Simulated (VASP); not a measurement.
Set up this calculation in VASP 6.6.1, as the native input.

| Item | Value |
| --- | --- |
| Task | single point |
| Functional | PBEsol |
| Potentials or basis | VASP PAW PBE potentials, release 64 (W_sv) |
| Cutoff | 520 eV |
| k mesh | 4 × 10 × 1 |
| Occupations | methfessel-paxton, width 0.1 eV |
| Spin | no spin polarisation |
| Dipole correction | yes |
| Further INCAR settings | ALGO = Normal; EDIFF = 1e-07; NBANDS = 58 |

The structure of W lies in POSCAR:

```
W
1.0
    6.8749655660      0.0000000000      0.0000000000
   -0.3618402930      2.7077648100      0.0000000000
    0.0000000000      0.0000000000     21.0583742160
W
7
Direct
    0.0000000000      0.0000000000      0.3798963737
    0.6428571429      0.2142857143      0.4199309158
    0.2857142857      0.4285714286      0.4599654579
    0.9285714286      0.6428571429      0.5000000000
    0.5714285714      0.8571428571      0.5400345421
    0.2142857143      0.0714285714      0.5800690842
    0.8571428571      0.2857142857      0.6201036263
```

These files were run (other wordings do the same):

INCAR

```
PREC = Accurate
ENCUT = 520
EDIFF = 1E-7
ISMEAR = 1
SIGMA = 0.1
LREAL = F
LASPH = T
NELM = 60
ALGO = Normal
ISIF = 2
LWAVE = F
LCHARG = T
LDIPOL = T
IDIPOL = 3
DIPOL = 0.5 0.5 0.500
GGA = PS
LELF = T
LVHAR = T
LVACPOTAV = T
NBANDS = 58
```

KPOINTS

```
regular mesh
0
Gamma
  4 10 1
```

Potentials or basis: VASP PAW PBE potentials, release 64 (W_sv).

Launch:

```bash
$ cat potpaw_PBE.64/W_sv/POTCAR > POTCAR
$ mpirun -np 1 vasp_std > vasp.out
```

Results of the run:

```json
{
 "Largest force": "1.733 eV/Å",
 "Band gap on the k mesh": "zero (bands 49 and 50 overlap by 0.95 eV)"
}
```

Caveat: the PAW data sets were made with another functional, which shifts forces and pressure a little; spin-orbit coupling is left out, which moves the levels of the heavy elements.

Run time: 24 min on 1 thread of Intel Xeon 8481C (shared host), peak memory 0.63 GiB.
